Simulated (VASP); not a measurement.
Here is a VASP 6.6.1 calculation.

INCAR

```
SYSTEM = LiZnF3
PREC = Accurate ; ENCUT = 750
EDIFF = 1E-7 ; ISMEAR = 0
SIGMA = 0.15 ; LREAL = .False.
LASPH = .True. ; NELM = 120
ALGO = Normal ; ISIF = 3
LWAVE = .False. ; LCHARG = .False.
GGA = PE ; IBRION = 2
NSW = 36 ; EDIFFG = -0.08
GGA_COMPAT = .False. ; NELMIN = 4
```

The input KPOINTS:

```
Automatic mesh
0
Gamma
  3 3 3
  0 0 0
```

File POSCAR:

```
LiZnF3
1.0
    3.9817019500      0.0000000000      0.0000000000
    0.0000000000      3.9817019500      0.0000000000
    0.0000000000      0.0000000000      3.9817019500
Li Zn F
1 1 3
Direct
    0.5000000000      0.5000000000      0.5000000000
    0.0000000000      0.0000000000      0.0000000000
    0.5000000000      0.0000000000      0.5000000000
    0.0000000000      0.5000000000      0.5000000000
    0.5000000000      0.5000000000      0.0000000000
```

Potentials or basis: VASP PAW PBE potentials, release 64 (Li_sv, Zn, F).

Command:

```bash
$ cat potpaw_PBE.64/Li_sv/POTCAR potpaw_PBE.64/Zn/POTCAR potpaw_PBE.64/F/POTCAR > POTCAR
$ mpirun -np 1 vasp_std > vasp.out
```

Q: Predict the band gap on the k mesh.

A: 1.04 eV (least direct gap 1.20 eV).

Q: Predict the space group after relaxing (to 0.1 Å).

A: Pm-3m (No. 221).

Step by step:
```
step  energy change (eV)  largest force (eV/Å)  pressure (GPa)  volume (Å³)
   1              0.0000                0.0000          -13.20        63.13
   2             -0.6288                0.0000           -8.11        54.09
   3             -0.7922                0.0000           -1.59        49.03
   4             -0.7968                0.0000            0.27        47.98
```

Caveat: the k points lie up to 0.58 Å⁻¹ apart in the final cell; the volume moved by over 15 % at a fixed basis, so the end points are rough; an odd mesh through Γ misses points on the zone boundary, where band edges can lie.

Run time: the PBE cell relaxation behind this (5 atoms in its input) took 48 s of wall time on one MPI rank of Intel Xeon 8481C. The host was shared, so the time is rough.
